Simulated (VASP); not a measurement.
## Re: single point with PBEsol

The system is Re.

```
Re
1.0
     2.76534    0.00000    0.00000
    -1.38267    2.39485    0.00000
     0.00000    0.00000    4.47358
Re
2
Direct
  0.33333 0.66667 0.25000
  0.66667 0.33333 0.75000
```

```json
{"Program": "VASP 6.6.1", "Task": "single point", "Functional": "PBEsol", "Potentials or basis": "VASP PAW PBE potentials, release 64 (Re)", "Cutoff": "600 eV", "k mesh": "6 × 6 × 4", "Occupations": "fermi-dirac, width 0.15 eV", "Spin": "collinear spin, zero start", "Starting moments": "[0.0, 0.0] μB", "Dipole correction": "no", "Further INCAR settings": "ALGO = Normal; EDIFF = 1e-06; NBANDS = 18"}
```

```yaml
Pressure: -5.9 GPa
Band_gap_on_the_k_mesh: zero (filled and empty bands overlap)
Net_moment: 0.00 μB per cell
Valence_electrons_inside_the_program's_atomic_spheres: Re 6.14
```

Stress tensor (GPa, compression positive):
```
-5.76  0.00  0.00
 0.00 -5.76  0.00
 0.00  0.00 -6.33
```

Levels at points of the mesh, in eV from the Fermi level:
Spin up:
```csv
k point,band 3,band 4,band 5,band 6,band 7,band 8,band 9,band 10,band 11,band 12
"(0.00, 0.00, 0.00)",-1.59,-1.56,-1.56,-0.73,-0.73,0.20,0.20,0.58,3.34,3.34
"(0.50, 0.00, 0.00)",-5.21,-1.91,-1.73,-1.38,-0.61,3.96,4.33,4.48,6.02,7.02
"(0.00, 0.00, 0.50)",-2.38,-2.38,-1.68,-1.68,-1.68,-1.68,2.53,2.53,2.53,2.53
"(0.50, 0.00, 0.50)",-4.06,-4.06,0.40,0.40,0.91,0.91,4.26,4.26,4.74,4.74
```
Spin down:
| k point | band 4 | band 5 | band 6 | band 7 | band 8 | band 9 | band 10 | band 11 |
| --- | --- | --- | --- | --- | --- | --- | --- | --- |
| (0.00, 0.00, 0.00) | -1.56 | -1.56 | -0.73 | -0.73 | 0.20 | 0.20 | 0.58 | 3.34 |
| (0.50, 0.00, 0.00) | -1.91 | -1.73 | -1.38 | -0.61 | 3.96 | 4.33 | 4.48 | 6.02 |
| (0.00, 0.00, 0.50) | -2.38 | -1.68 | -1.68 | -1.68 | -1.68 | 2.53 | 2.53 | 2.53 |
| (0.50, 0.00, 0.50) | -4.06 | 0.40 | 0.40 | 0.91 | 0.91 | 4.26 | 4.26 | 4.74 |

Wall time 32 s on 1 thread of Intel(R) Xeon(R) Platinum 8259CL CPU @ 2.50GHz (Skylake/Cascade Lake), with other jobs on the host, peak memory 0.18 GiB.

Caveat: the k points lie up to 0.44 Å⁻¹ apart, too coarse for converged energies and pressures of a metal; the PAW data sets were made with another functional, which shifts forces and pressure a little; spin-orbit coupling is left out, which moves the levels of the heavy elements.
